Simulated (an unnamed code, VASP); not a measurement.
**Two plane-wave programs on LaHfO**

```xyz
6
Lattice="3.8420 0.0000 0.0000 0.0000 3.8420 0.0000 0.0000 0.0000 6.5462" Properties=species:S:1:pos:R:3 pbc="T T T"
La    0.0000    1.9210    5.4254
La    1.9210    0.0000    1.1208
Hf    1.9210    0.0000    4.1158
Hf    0.0000    1.9210    2.4304
O     0.0000    0.0000    0.0000
O     1.9210    1.9210    0.0000
```

Change from the starting cell: species swapped into the GdClO type (P4/nmm, No. 129).

Alike in both runs: task relaxation of cell and atoms; functional PBE; k mesh 4 × 4 × 4; occupations gaussian, width 0.1 eV; no spin polarisation.

|  | VASP | unnamed code |
| --- | --- | --- |
| version | VASP 6.6.1 | unnamed code |
| potentials or method | VASP PAW PBE potentials, release 64 (La, Hf_pv, O), cutoff 600 eV | scalar-relativistic, plane waves, PAW |
| valence electrons in the cell | 54 | 86 |

|  | VASP | unnamed code | unnamed code less VASP |
| --- | --- | --- | --- |
| gap on the k mesh at the Fermi level, each at its own relaxed structure (eV) | none | none | - |
| relaxed volume (Å³/atom) | 23.59 | 23.93 | +0.340 |
| relaxed length of the cell vector where the two differ most in proportion (Å) | 8.661 | 8.802 | +0.1417 |

A gap of «none» marks a metal or a gap that the smearing closes. VASP's potentials hold 54 valence electrons a cell and the unnamed code's 86, so a difference there can come from the potentials and not from the codes.

The k mesh is coarse, so the values compare programs but aren't converged. Neither program's run includes spin-orbit coupling. Noted on VASP's run: the volume moved by over 15 %.

Cost of the runs:

- unnamed code: 124 s of wall time on 1 thread of an Arm Neoverse V2, started by `dft run input.yaml --threads 1 --pin off --max-ram 2560MiB --backend cpu --events-out ev --progress --plain --runs-dir out`.

Each run was timed once on a host shared with other jobs, which can slow it. The unnamed code's time covers its whole relaxation, of 12 steps. The unnamed code was a development build. These times show the scale of the cost.
